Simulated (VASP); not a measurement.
Wanted: the native input for a VASP 6.6.1 run.

| Property | Result |
| --- | --- |
| Task | single point |
| Functional | PBE |
| Potentials or basis | VASP PAW PBE potentials, release 64 (Ga_d, Si, S) |
| Cutoff | 500 eV |
| k mesh | 4 × 4 × 4 |
| Occupations | gaussian, width 0.15 eV |
| Spin | no spin polarisation |
| Dipole correction | no |
| Further INCAR settings | ALGO = Normal; EDIFF = 1e-06; NBANDS = 26 |

The structure of Ga2SiS lies in POSCAR:

```
Ga2SiS
1.0
   -2.1233470534      2.3752393001      4.5474305050
    2.1233470534     -2.3752393001      4.5474305050
    2.1233470534      2.3752393001     -4.5474305050
Ga Si S
2 1 1
Direct
    0.2310509262      0.7310509262      0.5000000000
    0.5091077690      0.0091077690      0.5000000000
    0.6439898617      0.6439898617      0.0000000000
    0.9754921730      0.4754921730      0.5000000000
```

The cell was generated, and may not be a known phase.

These files were run (other wordings do the same):

INCAR

```
SYSTEM = Ga2SiS
  PREC = Accurate
  ENCUT = 500
  EDIFF = 1E-6
  ISMEAR = 0
  SIGMA = 0.15
  LREAL = .FALSE.
  LASPH = .TRUE.
  NELM = 120
  ALGO = Normal
  ISIF = 2
  LWAVE = .FALSE.
  LCHARG = .FALSE.
  GGA = PE
  NBANDS = 26
  GGA_COMPAT = .FALSE.
```

KPOINTS

```
regular mesh
0
G
  4 4 4
  0 0 0
```

Potentials or basis: VASP PAW PBE potentials, release 64 (Ga_d, Si, S).

Run with:

```sh
$ cat potpaw_PBE.64/Ga_d/POTCAR potpaw_PBE.64/Si/POTCAR potpaw_PBE.64/S/POTCAR > POTCAR
$ mpirun -np 1 vasp_std > vasp.out
```

It gave:

* Pressure: 0.0 GPa
* Largest force: 0.052 eV/Å
* Band gap on the k mesh: zero (bands 18 and 19 overlap by 1.11 eV)

Caveat: the k points lie up to 0.41 Å⁻¹ apart, too coarse for converged energies and pressures of a metal.

It took 29 s on 1 thread of Intel Xeon 8481C, on a shared host, peak memory 0.25 GiB.
